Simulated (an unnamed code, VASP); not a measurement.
Ga2Se in VASP and in the unnamed code

The input INCAR:

```
ALGO = Normal ; EDIFF = 1E-6
EDIFFG = -0.04 ; ENCUT = 600
GGA = PE ; IBRION = 2
ISIF = 3 ; ISMEAR = 0
LASPH = T ; LCHARG = F
LREAL = F ; LWAVE = F
NELM = 60 ; NSW = 90
PREC = Accurate ; SIGMA = 0.1
```

Contents of KPOINTS:

```
k-points
0
Gamma
  4 4 4
```

Contents of POSCAR:

```
Ga2Se
1.0
    0.0000000000      4.3542328694      4.3542328694
    4.3542328694      0.0000000000      4.3542328694
    4.3542328694      4.3542328694      0.0000000000
Ga Se
4 2
Direct
    0.6250000000      0.6250000000      0.6250000000
    0.1250000000      0.6250000000      0.6250000000
    0.6250000000      0.6250000000      0.1250000000
    0.6250000000      0.1250000000      0.6250000000
    0.5000000000      0.5000000000      0.5000000000
    0.7500000000      0.7500000000      0.7500000000
```

Input for the unnamed code:

```yaml
crystal:
  lattice:
    - [0.0, 4.3542328694, 4.3542328694]
    - [4.3542328694, 0.0, 4.3542328694]
    - [4.3542328694, 4.3542328694, 0.0]
  atoms:
    - { symbol: Ga, position: [0.625, 0.625, 0.625] }
    - { symbol: Ga, position: [0.125, 0.625, 0.625] }
    - { symbol: Ga, position: [0.625, 0.625, 0.125] }
    - { symbol: Ga, position: [0.625, 0.125, 0.625] }
    - { symbol: Se, position: [0.5, 0.5, 0.5] }
    - { symbol: Se, position: [0.75, 0.75, 0.75] }
basis:
  ecutwfc: 420
kpoints:
  mp_grid: { grid: [4, 4, 4] }
hamiltonian:
  xc: pbe
scf:
  occupations: { method: gaussian, width: 0.1 }
  lower_state_search: "off"
output:
  forces: true
  stress: true
  eigenvalues: true
relax:
  adjacent_minimum: "off"
  f_tol: 0.04
  max_steps: 70
  cell: { stress_tol: 0.4 }
```

Alike in both runs: task relaxation of cell and atoms; functional PBE; k mesh 4 × 4 × 4; occupations gaussian, width 0.1 eV; no spin polarisation.

|  | VASP | unnamed code |
| --- | --- | --- |
| version | VASP 6.6.1 | unnamed code |
| potentials or method | VASP PAW PBE potentials, release 64 (Ga_d, Se), cutoff 600 eV | scalar-relativistic, plane waves, PAW |
| valence electrons in the cell | 64 | 84 |

The unnamed code gave:

| Quantity | Value |
| --- | --- |
| gap on the k mesh at the Fermi level, each at its own relaxed structure (eV) | 0.95 |
| relaxed volume (Å³/atom) | 92.16 |
| relaxed cell length with the largest relative difference (Å) | 9.213 |

Problem. What did VASP give for the same quantities?

Solution. gap on the k mesh at the Fermi level, each at its own relaxed structure (eV): 0.89; relaxed volume (Å³/atom): 88.92; relaxed cell length with the largest relative difference (Å): 9.104.

VASP's potentials hold 64 valence electrons a cell and the unnamed code's 84, so a difference there can come from the potentials and not from the codes.

Noted on VASP's run: the volume moved by over 15 %.

Time and hardware:

|  | VASP | unnamed code |
| --- | --- | --- |
| wall time | not given | 178 s |
| run on | 1 core | 1 thread |
| processor | Intel Xeon 6975P-C (Granite Rapids) | Arm Neoverse V1 |
| launch command | `mpirun -np 1 vasp_std > vasp.out` | `dft run input.yaml --threads 1 --pin off --max-ram 2560MiB --backend cpu --events-out ev --progress --plain --runs-dir out` |

Each run was timed once on a host shared with other jobs, which can slow it. The unnamed code's time covers its whole relaxation, of 17 steps. The unnamed code was a development build. These times show the scale of the cost.
